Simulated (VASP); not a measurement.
# HfN (Fm-3m) in VASP: further runs

HfN is run at these levels: revPBE+D3(BJ), PBE+D3(BJ), RPBE; tasks: relaxation of cell and atoms.

Everything below comes from runs of VASP 6.6.1. Logs are shortened: lines on timing, memory, paths and dates and some standing lists are left out, and cuts for length are marked.

## (1) The cell of the first run

Symmetry: Fm-3m, No. 225, cubic system. The conventional cell has a = 4.512 Å, b = 4.512 Å, c = 4.512 Å, α = 90.00°, β = 90.00°, γ = 90.00°. Hf (site symmetry m-3m) has 6 N at 2.26 Å within 3.0 Å. N (site symmetry m-3m) has 6 Hf at 2.26 Å within 3.0 Å.

## (2) Relaxation of cell and atoms, revPBE+D3(BJ)

The input, INCAR:

```
ALGO     = Normal         # electronic algorithm
EDIFF    = 1E-7           # SCF threshold, eV
EDIFFG   = -0.01          # ionic threshold
ENCUT    = 600            # plane-wave cutoff, eV
GGA      = RE             # functional
GGA_COMPAT= F            
IBRION   = 2              # ionic algorithm
ISIF     = 3              # what is computed and relaxed
ISMEAR   = -1             # smearing method
IVDW     = 12             # dispersion correction
LASPH    = T              # aspherical terms in the spheres
LCHARG   = F              # write CHGCAR
LREAL    = F              # projectors in reciprocal space
LWAVE    = F              # write WAVECAR
NELM     = 120            # most SCF steps
NELMIN   = 4            
NSW      = 60             # ionic steps
PREC     = Accurate       # precision mode
SIGMA    = 0.1            # smearing width, eV
```

The input, KPOINTS:

```
k-points
0
Gamma
  12 12 12
```

The input, POSCAR:

```
HfN
1.0
    3.1904660000      0.0000000000      0.0000000000
    1.5952330000      2.7630246059      0.0000000000
    1.5952330000      0.9210082020      2.6050045806
Hf N
1 1
Direct
    0.0000000000      0.0000000000      0.0000000000
    0.5000000000      0.5000000000      0.5000000000
```

Potentials or basis: VASP PAW PBE potentials, release 64 (Hf_pv, N).

Command:

```
$ cat potpaw_PBE.64/Hf_pv/POTCAR potpaw_PBE.64/N/POTCAR > POTCAR
$ mpirun -np 1 vasp_std > vasp.out
```

OUTCAR:

```text
EDIFF = 1E-7
   EDIFFG = -0.01
   ENCUT = 600
   GGA = RE
   IBRION = 2
   ISIF = 3
   ISMEAR = -1
   IVDW = 12
   LASPH = T
   LREAL = F
   NELM = 120
   NELMIN = 4
   NSW = 60
   PREC = Accurate
 IVDW          = 12

 ion  position               nearest neighbor table
   1  0.000  0.000  0.000-   2 2.26   2 2.26   2 2.26   2 2.26   2 2.26   2 2.26
   2  0.500  0.500  0.500-   1 2.26   1 2.26   1 2.26   1 2.26   1 2.26   1 2.26

  LATTYP: Found a face centered cubic cell.
 ALAT       =     4.5120002875

  Lattice vectors:

 A1 = (   3.1904660000,   0.0000000000,   0.0000000000)
 A2 = (   1.5952330000,   2.7630246059,   0.0000000000)
 A3 = (   1.5952330000,   0.9210082020,   2.6050045806)

Analysis of symmetry for initial positions (statically):
=====================================================================
 Subroutine PRICEL returns:
 Original cell was already a primitive cell.

 Routine SETGRP: Setting up the symmetry group for a
 face centered cubic supercell.

 Subroutine GETGRP returns: Found 48 space group operations
 (whereof 48 operations were pure point group operations)
 out of a pool of 48 trial point group operations.

The static configuration has the point symmetry O_h .

Analysis of symmetry for dynamics (positions and initial velocities):
=====================================================================
 Subroutine PRICEL returns:
 Original cell was already a primitive cell.

 Routine SETGRP: Setting up the symmetry group for a
 face centered cubic supercell.

 Subroutine GETGRP returns: Found 48 space group operations
 (whereof 48 operations were pure point group operations)
 out of a pool of 48 trial point group operations.

The dynamic configuration has the point symmetry O_h .

 Subroutine INISYM returns: Found 48 space group operations
 (whereof 48 operations are pure point group operations),
 and found     1 'primitive' translations

----------------------------------------------------------------------------------------

                                     Primitive cell

  volume of cell :      22.9640

  direct lattice vectors                    reciprocal lattice vectors
     3.190466000  0.000000000  0.000000000     0.313433837 -0.180961110 -0.127958828
     1.595233000  2.763024606  0.000000000     0.000000000  0.361922220 -0.127958828
     1.595233000  0.921008202  2.605004581     0.000000000  0.000000000  0.383876484

  length of vectors
     3.190466000  3.190466000  3.190466000     0.383876484  0.383876484  0.383876484

  position of ions in fractional coordinates (direct lattice)
     0.000000000  0.000000000  0.000000000
     0.500000000  0.500000000  0.500000000

  ion indices of the primitive-cell ions
   primitive index   ion index
                 1           1
                 2           2

----------------------------------------------------------------------------------------

 KPOINTS: k-points

Automatic generation of k-mesh.
 Grid dimensions read from file:
 generate k-points for:   12   12   12

 Generating k-lattice:

  Cartesian coordinates                     Fractional coordinates (reciprocal lattice)
     0.026119486 -0.015080093 -0.010663236     0.083333333 -0.000000000  0.000000000
     0.000000000  0.030160185 -0.010663236     0.000000000  0.083333333 -0.000000000
     0.000000000  0.000000000  0.031989707     0.000000000  0.000000000  0.083333333

  Length of vectors
     0.031989707  0.031989707  0.031989707

  Shift w.r.t. Gamma in fractional coordinates (k-lattice)
     0.000000000  0.000000000  0.000000000

 Subroutine IBZKPT returns following result:
 ===========================================

 Found     72 irreducible k-points:

 Following reciprocal coordinates:
            Coordinates               Weight
  0.000000  0.000000  0.000000      1.000000
  0.083333  0.000000  0.000000      8.000000
  0.166667 -0.000000 -0.000000      8.000000
  0.250000 -0.000000  0.000000      8.000000
  0.333333 -0.000000  0.000000      8.000000
  0.416667  0.000000  0.000000      8.000000
[... 16 lines left out ...]
  0.500000  0.166667  0.000000     24.000000
 -0.416667  0.166667 -0.000000     24.000000
 [... further k-points ...]
   k-points           NKPTS =     72   k-points in BZ     NKDIM =     72   number of bands    NBANDS=     11
   number of dos      NEDOS =    301   number of ions     NIONS =      2
   total plane-waves  NPLWV =  21952
   dimension x,y,z NGX =    28 NGY =   28 NGZ =   28
   dimension x,y,z NGXF=    56 NGYF=   56 NGZF=   56
   ions per type =               1   1
   NGX,Y,Z   is equivalent  to a cutoff of  14.59, 14.59, 14.59 a.u.
   NGXF,Y,Z  is equivalent  to a cutoff of  29.18, 29.18, 29.18 a.u.
 SYSTEM =  unknown system
   PREC   = accura    normal or accurate (medium, high low for compatibility)
   ISTART =      0    job   : 0-new  1-cont  2-samecut
   ICHARG =      2    charge: 1-file 2-atom 10-const
   ISPIN  =      1    spin polarized calculation?
   LNONCOLLINEAR =      F non collinear calculations
   LSORBIT =      F    spin-orbit coupling
   LASPH  =      T    aspherical Exc in radial PAW
   ENCUT  =  600.0 eV  44.10 Ry    6.64 a.u.   6.37  6.37  6.37*2*pi/ulx,y,z
   NELM   =    120;   NELMIN=  4; NELMDL= -5     # of ELM steps
   EDIFF  = 0.1E-06   stopping-criterion for ELM
   LREAL  =      F    real-space projection
   EDIFFG = -.1E-01   stopping-criterion for IOM
   NSW    =     60    number of steps for IOM
   IBRION =      2    ionic relax: 0-MD 1-quasi-New 2-CG
   NFREE  =      1    steps in history (QN), initial steepest desc. (CG)
   ISIF   =      3    stress and relaxation
   ISYM   =      2    0-nonsym 1-usesym 2-fastsym
   POTIM  = 0.5000    time-step for ionic-motion
   TEBEG  =    0.0;   TEEND  =   0.0 temperature during run
   PSTRESS=    0.0 pullay stress
   NELECT =      15.0000    total number of electrons
   NUPDOWN=      -1.0000    fix difference up-down
   EMIN   =  10.00;   EMAX   =-10.00  energy-range for DOS
   EFERMI =   0.00;   METHOD = LEGACY
   ISMEAR =    -1;   SIGMA  =   0.10  broadening in eV -4-tet -1-fermi 0-gaus
   EFERMI_NEDOS =   21; number of points for ismear=-14 and -15
   IALGO  =     38    algorithm
   IMIX   =      4    mixing-type and parameters
     AMIX     =   0.40;   BMIX     =  1.00
     AMIX_MAG =   1.60;   BMIX_MAG =  1.00
  volume/ion in A,a.u.               =      11.48        77.48
  Fermi-wavevector in a.u.,A,eV,Ry     =   1.420440  2.684242 27.451780  2.017649
  Thomas-Fermi vector in A             =   2.541355
   LORBIT       =      0    0 simple, 1 ext, 2 COOP (PROOUT), +10 PAW based schemes
   GGA     = RE    functional components
   LHFCALC =     F    Hartree Fock is set to
   AEXX    =    0.0000 exact exchange contribution
   IVDW    =    12    specifies the selected vdW correction
   LEPSILON=     F    determine dielectric tensor
   LRPA    =     F    only Hartree local field effects (RPA)
 conjugate gradient relaxation of ions
 non-spin polarized calculation
  energy-cutoff  :      600.00
  volume of cell :       22.96
 maximum number of plane-waves:       779
 NGX is ok and might be reduce to    28

--------------------------------------- Ionic step        1  -------------------------------------------

 number of electron      15.0000002 magnetization

 Free energy of the ion-electron system (eV)
  ---------------------------------------------------
  ext. energy  EPLUGINS =         0.00000000
  ---------------------------------------------------
  free energy    TOTEN  =       -20.94805179 eV

  energy without entropy =      -20.93226413  energy(sigma->0) =      -20.94015796

------------------------ aborting loop because EDIFF is reached ----------------------------------------

 Edisp (eV)   -1.42638

 E8    (eV) :    -1.0184

  FORCE on cell =-STRESS in cart. coord.  units (eV):
  Direction    XX          YY          ZZ          XY          YZ          ZX
  --------------------------------------------------------------------------------------
  -------------------------------------------------------------------------------------
  Total      -0.45478    -0.45478    -0.45478     0.00000    -0.00000    -0.00000
  in kB     -31.72981   -31.72981   -31.72981     0.00000    -0.00000    -0.00000
  external pressure =      -31.73 kB  Pullay stress =        0.00 kB

 VOLUME and BASIS-vectors are now :
 -----------------------------------------------------------------------------
  energy-cutoff  :      600.00
  volume of cell :       22.96
      direct lattice vectors                 reciprocal lattice vectors
     3.190466000  0.000000000  0.000000000     0.313433837 -0.180961110 -0.127958828
     1.595233000  2.763024606  0.000000000     0.000000000  0.361922220 -0.127958828
     1.595233000  0.921008202  2.605004581     0.000000000  0.000000000  0.383876484
[... 41 lines left out ...]
 POSITION                                       TOTAL-FORCE (eV/Angst)
 -----------------------------------------------------------------------------------
      0.00000      0.00000     -0.00000        -0.000000      0.000000     -0.000000
      3.15547      1.82181      1.28821         0.000000     -0.000000      0.000000
 -----------------------------------------------------------------------------------
    total drift:                                0.000000      0.000000      0.000000

  FREE ENERGIE OF THE ION-ELECTRON SYSTEM (eV)
  ---------------------------------------------------
  free  energy   TOTEN  =       -22.3674979742 eV

  energy  without entropy=      -22.3526191087  energy(sigma->0) =      -22.36005854

--------------------------------------- Ionic step        3  -------------------------------------------

 number of electron      15.0000002 magnetization

 Free energy of the ion-electron system (eV)
  ---------------------------------------------------
  ext. energy  EPLUGINS =         0.00000000
  ---------------------------------------------------
  free energy    TOTEN  =       -20.93323803 eV

  energy without entropy =      -20.91776776  energy(sigma->0) =      -20.92550290

 E-fermi :   8.6270     XC(G=0): -12.7614

 val. band max:        8.5852525806   @ k =  -0.0833   0.0833  -0.0000
 cond. band min:       8.7115830673   @ k =  -0.1667   0.2500   0.0833
 fundamental gap:      0.1263304868
 Fermi energy:         8.6270267400

 k-point     1 :       0.0000    0.0000    0.0000
  band No.  band energies     occupation
      1     -22.5114      2.00000
      2     -22.5114      2.00000
      3     -22.5114      2.00000
      4      -9.0511      2.00000
      5       5.5498      2.00000
      6       5.5498      2.00000
      7       5.5498      2.00000
      8       8.2716      1.94438
      9       8.2716      1.94438
     10       8.2716      1.94438
     11      10.5369      0.00000

 k-point     2 :       0.0833    0.0000    0.0000
  band No.  band energies     occupation
      1     -22.5862      2.00000
      2     -22.5175      2.00000
      3     -22.5175      2.00000
      4      -8.8871      2.00000
      5       4.8700      2.00000
      6       5.1481      2.00000
      7       5.1481      2.00000
      8       8.4473      1.71558
      9       8.5077      1.53463
     10       8.5077      1.53463
     11      11.0408      0.00000
[... 295 lines left out ...]
 k-point    24 :      -0.4167    0.1667   -0.0000
  band No.  band energies     occupation
      1     -23.4143      2.00000
      2     -22.7793      2.00000
      3     -22.6370      2.00000
      4      -6.6279      2.00000
      5       0.3484      2.00000
      6       2.6091      2.00000
      7       2.7044      2.00000
      8      10.7505      0.00000
      9      11.4805      0.00000
     10      12.1883      0.00000
     11      14.9628      0.00000

 [... further k-points ...]

------------------------ aborting loop because EDIFF is reached ----------------------------------------

 Edisp (eV)   -1.44382

 E8    (eV) :    -1.0310

  FORCE on cell =-STRESS in cart. coord.  units (eV):
  Direction    XX          YY          ZZ          XY          YZ          ZX
  --------------------------------------------------------------------------------------
  -------------------------------------------------------------------------------------
  Total      -0.00114    -0.00114    -0.00114     0.00000    -0.00000    -0.00000
  in kB      -0.08044    -0.08044    -0.08044     0.00000    -0.00000    -0.00000
  external pressure =       -0.08 kB  Pullay stress =        0.00 kB

 VOLUME and BASIS-vectors are now :
 -----------------------------------------------------------------------------
  energy-cutoff  :      600.00
  volume of cell :       22.70
      direct lattice vectors                 reciprocal lattice vectors
     3.178338437 -0.000000000 -0.000000000     0.314629804 -0.181651602 -0.128447080
     1.589169219  2.752521829 -0.000000000    -0.000000000  0.363303204 -0.128447080
     1.589169219  0.917507276  2.595102467     0.000000000  0.000000000  0.385341239

 POSITION                                       TOTAL-FORCE (eV/Angst)
 -----------------------------------------------------------------------------------
      1.58917      0.91751      2.59510        -0.000000     -0.000000      0.000000
      3.17834      1.83501      1.29755         0.000000      0.000000      0.000000
 -----------------------------------------------------------------------------------
    total drift:                                0.000000      0.000000      0.000000

  FREE ENERGIE OF THE ION-ELECTRON SYSTEM (eV)
  ---------------------------------------------------
  free  energy   TOTEN  =       -22.3770607520 eV

  energy  without entropy=      -22.3615904806  energy(sigma->0) =      -22.36932562

 reached required accuracy - stopping structural energy minimisation
```

Run time: 1.7 min. Hardware: 1 thread of Intel Xeon 8481C, shared host; peak memory 0.19 GiB.

Results:

```yaml
Free_energy: -22.3771 eV
Relaxed_volume: 11.35 Å³/atom
Relaxed_cell: a = 3.178 Å, b = 3.178 Å, c = 3.178 Å, α = 60.00°, β = 60.00°, γ = 60.00°
Space_group_after_relaxing_to_0.1_Å: Fm-3m (No. 225)
Energy_gained_by_relaxing: 1.3 meV/atom
Ionic_steps: 3
Pressure_after_relaxing: 0.0 GPa
Band_gap_on_the_k_mesh: zero (an odd number of electrons rules out a gap without spin polarisation)
Dispersion_energy_per_atom: -0.722 eV
```

The path:
```csv
step,energy change (eV),largest force (eV/Å),pressure (GPa),volume (Å³)
1,0.0000,0.0000,-3.17,22.96
2,0.0069,0.0000,6.45,22.22
3,-0.0026,0.0000,-0.01,22.70
```

Final structure:
```cif
data_structure
_symmetry_space_group_name_H-M 'P 1'
_symmetry_Int_Tables_number 1
_cell_length_a 3.1783
_cell_length_b 3.1783
_cell_length_c 3.1783
_cell_angle_alpha 60.000
_cell_angle_beta 60.000
_cell_angle_gamma 60.000
_cell_volume 22.70
loop_
_atom_site_label
_atom_site_type_symbol
_atom_site_fract_x
_atom_site_fract_y
_atom_site_fract_z
_atom_site_occupancy
Hf1 Hf 0.00000 0.00000 0.00000 1
N1 N 0.50000 0.50000 0.50000 1
```

Levels at points of the mesh, in eV from the Fermi level:
| k point | band 5 | band 6 | band 7 | band 8 | band 9 | band 10 | band 11 |
| --- | --- | --- | --- | --- | --- | --- | --- |
| (0.00, 0.00, 0.00) | -3.08 | -3.08 | -3.08 | -0.36 | -0.36 | -0.36 | 1.91 |
| (0.50, 0.00, 0.00) | -9.00 | -6.28 | -6.28 | 3.34 | 3.78 | 3.78 | 4.47 |
| (0.50, 0.50, 0.00) | -5.45 | -3.88 | -3.74 | -3.74 | 4.18 | 5.64 | 5.70 |

Caveat: the PAW data sets were made with another functional, which shifts forces and pressure a little; spin-orbit coupling is left out, which moves the levels of the heavy elements; an odd number of electrons without spin polarisation forces a metal; a magnetic or distorted state may lie lower.

(Part 1 of 2 ends here.)

The gap in the log of VASP goes by the Fermi energy; the results here count the filled bands.